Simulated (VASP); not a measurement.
# MoS2 in VASP: single point with PBEsol

Aim: the single point of MoS2 with PBEsol.

Everything below comes from runs of VASP 6.6.1. Logs are shortened: lines on timing, memory, paths and dates and some standing lists are left out, and cuts for length are marked.

## Step 1: The cell of the first run

The cell holds a slab with vacuum, 9 atoms: a = 3.184 Å, b = 3.184 Å, c = 28.387 Å, α = 90.00°, β = 90.00°, γ = 120.00°.

## Step 2: Single point, PBEsol, collinear spin

File INCAR:

```
SYSTEM = MoS2
PREC     = Accurate       ! precision mode
ENCUT    = 500            ! plane-wave cutoff, eV
EDIFF    = 1E-6           ! SCF threshold, eV
ISMEAR   = 0              ! smearing method
SIGMA    = 0.1            ! smearing width, eV
LREAL    = .FALSE.        ! projectors in reciprocal space
LASPH    = .TRUE.         ! aspherical terms in the spheres
NELM     = 200            ! most SCF steps
ALGO     = Normal         ! electronic algorithm
ISIF     = 2              ! what is computed and relaxed
LWAVE    = .FALSE.        ! write WAVECAR
LCHARG   = .TRUE.         ! write CHGCAR
ISPIN    = 2              ! spin polarisation
MAGMOM   = 1 1 1 0 0 0 0 0 0 ! initial moments
LORBIT   = 11             ! projections on sites
LMAXMIX  = 4              ! l up to which the mixer works
GGA      = PS             ! functional
LELF     = .TRUE.         ! ELF
LVHAR    = .TRUE.       
NBANDS   = 53             ! bands
GGA_COMPAT= .FALSE.
```

File KPOINTS:

```
regular mesh
0
G
  6 6 1
  0 0 0
```

File POSCAR:

```
MoS2
1.0
    3.1840155185      0.0000000000      0.0000000000
   -1.5920077592      2.7574383250      0.0000000000
    0.0000000000      0.0000000000     28.3873198000
Mo S
3 6
Direct
    0.6666666700      0.3333333300      0.0000000000
    0.3333333300      0.6666666700      0.7718352300
    0.3333333300      0.6666666700      0.2281647700
    0.3333333300      0.6666666700      0.0546658800
    0.6666666700      0.3333333300      0.8265069100
    0.6666666700      0.3333333300      0.2828124900
    0.3333333300      0.6666666700      0.9453341200
    0.6666666700      0.3333333300      0.7171875100
    0.6666666700      0.3333333300      0.1734930900
```

Potentials or basis: VASP PAW PBE potentials, release 64 (Mo_sv, S).

On the command line:

```sh
$ cat potpaw_PBE.64/Mo_sv/POTCAR potpaw_PBE.64/S/POTCAR > POTCAR
$ mpirun -np 1 vasp_std > vasp.out
```

OUTCAR:

```text
SYSTEM = MoS2
   PREC = Accurate
   ENCUT = 500
   EDIFF = 1E-6
   ISMEAR = 0
   LREAL = .FALSE.
   LASPH = .TRUE.
   NELM = 200
   ISIF = 2
   ISPIN = 2
   LORBIT = 11
   GGA = PS

 ion  position               nearest neighbor table
   1  0.667  0.333  0.000-   4 2.41   7 2.41   4 2.41   7 2.41   4 2.41   7 2.41
   2  0.333  0.667  0.772-   8 2.41   8 2.41   8 2.41   5 2.41   5 2.41   5 2.41
   3  0.333  0.667  0.228-   6 2.41   6 2.41   6 2.41   9 2.41   9 2.41   9 2.41
   4  0.333  0.667  0.055-   1 2.41   1 2.41   1 2.41
   5  0.667  0.333  0.827-   2 2.41   2 2.41   2 2.41
   6  0.667  0.333  0.283-   3 2.41   3 2.41   3 2.41
   7  0.333  0.667  0.945-   1 2.41   1 2.41   1 2.41
   8  0.667  0.333  0.717-   2 2.41   2 2.41   2 2.41
   9  0.667  0.333  0.173-   3 2.41   3 2.41   3 2.41

  LATTYP: Found a hexagonal cell.
 ALAT       =     3.1840155185
 C/A-ratio  =     8.9155720615

  Lattice vectors:

 A1 = (   3.1840155185,   0.0000000000,   0.0000000000)
 A2 = (  -1.5920077592,   2.7574383250,   0.0000000000)
 A3 = (   0.0000000000,   0.0000000000,  28.3873198000)

Analysis of symmetry for initial positions (statically):
=====================================================================
 Subroutine PRICEL returns:
 Original cell was already a primitive cell.

 Routine SETGRP: Setting up the symmetry group for a
 hexagonal supercell.

 Subroutine GETGRP returns: Found 12 space group operations
 (whereof 12 operations were pure point group operations)
 out of a pool of 24 trial point group operations.

The static configuration has the point symmetry D_3h.

Analysis of symmetry for dynamics (positions and initial velocities):
=====================================================================
 Subroutine PRICEL returns:
 Original cell was already a primitive cell.

 Routine SETGRP: Setting up the symmetry group for a
 hexagonal supercell.

 Subroutine GETGRP returns: Found 12 space group operations
 (whereof 12 operations were pure point group operations)
 out of a pool of 24 trial point group operations.

The dynamic configuration has the point symmetry D_3h.

Analysis of structural, dynamic, and magnetic symmetry:
=====================================================================
 Subroutine PRICEL returns:
 Original cell was already a primitive cell.

 Routine SETGRP: Setting up the symmetry group for a
 hexagonal supercell.

 Subroutine GETGRP returns: Found 12 space group operations
 (whereof 12 operations were pure point group operations)
 out of a pool of 24 trial point group operations.

The overall configuration has the point symmetry D_3h.

 Subroutine INISYM returns: Found 12 space group operations
 (whereof 12 operations are pure point group operations),
 and found     1 'primitive' translations

----------------------------------------------------------------------------------------

                                     Primitive cell

  volume of cell :     249.2329

  direct lattice vectors                    reciprocal lattice vectors
     3.184015518  0.000000000  0.000000000     0.314068821  0.181327718  0.000000000
    -1.592007759  2.757438325  0.000000000     0.000000000  0.362655437  0.000000000
     0.000000000  0.000000000 28.387319800     0.000000000  0.000000000  0.035226996

  length of vectors
     3.184015518  3.184015518 28.387319800     0.362655437  0.362655437  0.035226996

  position of ions in fractional coordinates (direct lattice)
     0.666666670  0.333333330  0.000000000
     0.333333330  0.666666670  0.771835230
     0.333333330  0.666666670  0.228164770
     0.333333330  0.666666670  0.054665880
     0.666666670  0.333333330  0.826506910
     0.666666670  0.333333330  0.282812490
     0.333333330  0.666666670  0.945334120
     0.666666670  0.333333330  0.717187510
     0.666666670  0.333333330  0.173493090

  ion indices of the primitive-cell ions
   primitive index   ion index
                 1           1
                 2           2
[... 45 lines left out ...]
   total plane-waves  NPLWV = 120960
   dimension x,y,z NGX =    24 NGY =   24 NGZ =  210
   dimension x,y,z NGXF=    48 NGYF=   48 NGZF=  420
   ions per type =               3   6
   NGX,Y,Z   is equivalent  to a cutoff of  12.53, 12.53, 12.30 a.u.
   NGXF,Y,Z  is equivalent  to a cutoff of  25.06, 25.06, 24.60 a.u.
 SYSTEM =  MoS2
   PREC   = accura    normal or accurate (medium, high low for compatibility)
   ISTART =      0    job   : 0-new  1-cont  2-samecut
   ICHARG =      2    charge: 1-file 2-atom 10-const
   ISPIN  =      2    spin polarized calculation?
   LNONCOLLINEAR =      F non collinear calculations
   LSORBIT =      F    spin-orbit coupling
   LASPH  =      T    aspherical Exc in radial PAW
   ENCUT  =  500.0 eV  36.75 Ry    6.06 a.u.   5.81  5.81 51.76*2*pi/ulx,y,z
   NELM   =    200;   NELMIN=  2; NELMDL= -5     # of ELM steps
   EDIFF  = 0.1E-05   stopping-criterion for ELM
   LREAL  =      F    real-space projection
   EDIFFG = 0.1E-04   stopping-criterion for IOM
   NSW    =      0    number of steps for IOM
   IBRION =     -1    ionic relax: 0-MD 1-quasi-New 2-CG
   NFREE  =      0    steps in history (QN), initial steepest desc. (CG)
   ISIF   =      2    stress and relaxation
   ISYM   =      2    0-nonsym 1-usesym 2-fastsym
   POTIM  = 0.5000    time-step for ionic-motion
   TEBEG  =    0.0;   TEEND  =   0.0 temperature during run
   PSTRESS=    0.0 pullay stress
   NELECT =      78.0000    total number of electrons
   NUPDOWN=      -1.0000    fix difference up-down
   EMIN   =  10.00;   EMAX   =-10.00  energy-range for DOS
   EFERMI =   0.00;   METHOD = LEGACY
   ISMEAR =     0;   SIGMA  =   0.10  broadening in eV -4-tet -1-fermi 0-gaus
   EFERMI_NEDOS =   21; number of points for ismear=-14 and -15
   IALGO  =     38    algorithm
   IMIX   =      4    mixing-type and parameters
     AMIX     =   0.40;   BMIX     =  1.00
     AMIX_MAG =   1.60;   BMIX_MAG =  1.00
  volume/ion in A,a.u.               =      27.69       186.88
  Fermi-wavevector in a.u.,A,eV,Ry     =   1.111487  2.100407 16.808697  1.235404
  Thomas-Fermi vector in A             =   2.248051
   LORBIT       =     11    0 simple, 1 ext, 2 COOP (PROOUT), +10 PAW based schemes
   GGA     = PS    functional components
   LHFCALC =     F    Hartree Fock is set to
   AEXX    =    0.0000 exact exchange contribution
   IVDW    =     0    specifies the selected vdW correction
   LEPSILON=     F    determine dielectric tensor
   LRPA    =     F    only Hartree local field effects (RPA)
 spin polarized calculation
 Gauss-broadening in eV      SIGMA  =   0.10
  energy-cutoff  :      500.00
  volume of cell :      249.23
 maximum number of plane-waves:      6372
 NGX is ok and might be reduce to    24

 number of electron      77.9999991 magnetization       0.0000195

 Free energy of the ion-electron system (eV)
  ---------------------------------------------------
  ext. energy  EPLUGINS =         0.00000000
  ---------------------------------------------------
  free energy    TOTEN  =       -70.26947319 eV

  energy without entropy =      -70.26947319  energy(sigma->0) =      -70.26947319

 E-fermi :   3.3151     XC(G=0):  -7.5031

 val. band max:        2.6890562079   @ k =   0.0000   0.0000   0.0000
 cond. band min:       3.8650267670   @ k =   0.3333   0.3333   0.0000
 fundamental gap:      1.1759705591
 Fermi energy:         3.3150766681

 spin component 1

 k-point     1 :       0.0000    0.0000    0.0000
  band No.  band energies     occupation
      1     -58.5235      1.00000
      2     -58.5229      1.00000
      3     -58.5229      1.00000
      4     -32.7054      1.00000
      5     -32.7047      1.00000
      6     -32.7047      1.00000
[... 367 lines left out ...]
     50       7.1143      0.00000
     51       7.1303      0.00000
 Fermi energy:         3.3150766681

 spin component 2

 k-point     1 :       0.0000    0.0000    0.0000
  band No.  band energies     occupation
      1     -58.5235      1.00000
      2     -58.5229      1.00000
      3     -58.5229      1.00000
      4     -32.7054      1.00000
      5     -32.7047      1.00000
      6     -32.7047      1.00000
[... 367 lines left out ...]
     50       7.1143      0.00000
     51       7.1303      0.00000
 [bands above 51 left out]

------------------------ aborting loop because EDIFF is reached ----------------------------------------

  FORCE on cell =-STRESS in cart. coord.  units (eV):
  Direction    XX          YY          ZZ          XY          YZ          ZX
  --------------------------------------------------------------------------------------
  -------------------------------------------------------------------------------------
  Total       -4.2035902     -4.2035902     -1.5562843     -0.0000000      0.0000000      0.0000000
  in kB      -27.0225032    -27.0225032    -10.0044711     -0.0000000      0.0000000      0.0000000
  external PRESSURE =     -21.3498259 kB  Pullay stress =       0.0000000 kB

 VOLUME and BASIS-vectors are now :
 -----------------------------------------------------------------------------
  energy-cutoff  :      500.00
  volume of cell :      249.23
      direct lattice vectors                 reciprocal lattice vectors
     3.184015518  0.000000000  0.000000000     0.314068821  0.181327718  0.000000000
    -1.592007759  2.757438325  0.000000000     0.000000000  0.362655437  0.000000000
     0.000000000  0.000000000 28.387319800     0.000000000  0.000000000  0.035226996

 POSITION                                       TOTAL-FORCE (eV/Angst)
 -----------------------------------------------------------------------------------
      1.59201      0.91915      0.00000         0.000000     -0.000000      0.000000
     -0.00000      1.83829     21.91033         0.000000     -0.000000     -0.000290
     -0.00000      1.83829      6.47699         0.000000     -0.000000      0.000290
     -0.00000      1.83829      1.55182         0.000000      0.000000     -0.118410
      1.59201      0.91915     23.46232        -0.000000      0.000000     -0.118418
      1.59201      0.91915      8.02829        -0.000000      0.000000     -0.142939
     -0.00000      1.83829     26.83550         0.000000      0.000000      0.118410
      1.59201      0.91915     20.35903        -0.000000      0.000000      0.142939
      1.59201      0.91915      4.92500        -0.000000      0.000000      0.118418
 -----------------------------------------------------------------------------------
    total drift:                                0.000013     -0.000008      0.000000

  FREE ENERGIE OF THE ION-ELECTRON SYSTEM (eV)
  ---------------------------------------------------
  free  energy   TOTEN  =       -70.2694731928 eV

  energy  without entropy=      -70.2694731928  energy(sigma->0) =      -70.26947319

 total charge

# of ion       s       p       d       tot
------------------------------------------
    1        2.294   6.220   3.955  12.468
    2        2.294   6.220   3.955  12.468
    3        2.294   6.220   3.955  12.468
    4        1.357   2.318   0.000   3.675
    5        1.357   2.319   0.000   3.675
    6        1.356   2.322   0.000   3.678
    7        1.357   2.318   0.000   3.675
    8        1.356   2.322   0.000   3.678
    9        1.357   2.319   0.000   3.675
--------------------------------------------------
tot         15.020  32.577  11.864  59.461

 magnetization (x)

# of ion       s       p       d       tot
------------------------------------------
    1        0.000   0.000  -0.000  -0.000
    2        0.000  -0.000   0.000   0.000
    3        0.000  -0.000   0.000   0.000
    4       -0.000  -0.000   0.000  -0.000
    5        0.000   0.000   0.000   0.000
    6       -0.000  -0.000   0.000  -0.000
    7       -0.000  -0.000   0.000  -0.000
    8       -0.000  -0.000   0.000  -0.000
    9        0.000   0.000   0.000   0.000
--------------------------------------------------
tot          0.000  -0.000   0.000   0.000
```

Wall time 9 min (1 thread of Oxide Virtual Turin-like, shared host); peak memory 0.46 GiB.

Results:

| Item | Value |
| --- | --- |
| Free energy | -70.2695 eV |
| Largest force | 0.143 eV/Å |
| Band gap on the k mesh | 1.18 eV (least direct gap 1.63 eV) |
| Net moment | 0.00 μB per cell |
| Valence electrons inside the program's atomic spheres | Mo 12.47; S 3.67, 3.68 (each value once) |

Forces in eV/Å, atoms in the order of the input:
```
Mo   0.000  0.000  0.000
Mo   0.000  0.000  0.000
Mo   0.000  0.000  0.000
S    0.000  0.000 -0.118
S    0.000  0.000 -0.118
S    0.000  0.000 -0.143
S    0.000  0.000  0.118
S    0.000  0.000  0.143
S    0.000  0.000  0.118
```

Caveat: there is no dipole correction, which matters where the two faces differ; the PAW data sets were made with another functional, which shifts forces and pressure a little.
